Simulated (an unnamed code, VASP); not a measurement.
## One calculation of CsI, two programs

```
Cs I
1.0
     4.60812    0.00000    0.00000
     0.00000    4.60812    0.00000
     0.00000    0.00000    4.60812
Cs I
1 1
Cartesian
  0.0000 0.0000 0.0000
  2.3041 2.3041 2.3041
```

Alike in both runs: task single point; functional HSE06; k mesh 4 × 4 × 4; no spin polarisation.

```csv
,VASP,unnamed code
version,VASP 6.6.1,unnamed code
potentials or method,"VASP PAW PBE potentials, release 64 (Cs_sv, I)","plane waves, PAW"
plane-wave cutoff (eV),400,420
occupations,"gaussian, width 0.01 eV",fixed
valence electrons in the cell,16,26
```

|  | VASP | unnamed code | unnamed code less VASP |
| --- | --- | --- | --- |
| gap on the k mesh at the Fermi level (eV) | 4.78 | 4.79 | +0.019 |
| pressure (GPa) | 0.2 | 0.2 | +0.01 |

VASP's potentials hold 16 valence electrons a cell and the unnamed code's 26, so a difference there can come from the potentials and not from the codes. The unnamed code's warnings: stress exchange threshold loose, stress scf threshold loose.

Neither program's run includes spin-orbit coupling.

Cost of the runs:

- unnamed code: 24 s of wall time on 4 threads of an Arm Neoverse V1, started by `dft run input.yaml --threads 4 --pin off --max-ram 7372MiB --backend cpu --events-out ev --progress --plain --runs-dir out`.

Each run was timed once on a shared host, so it is rough. A run may also have computed things that aren't shown. The unnamed code was a development build.
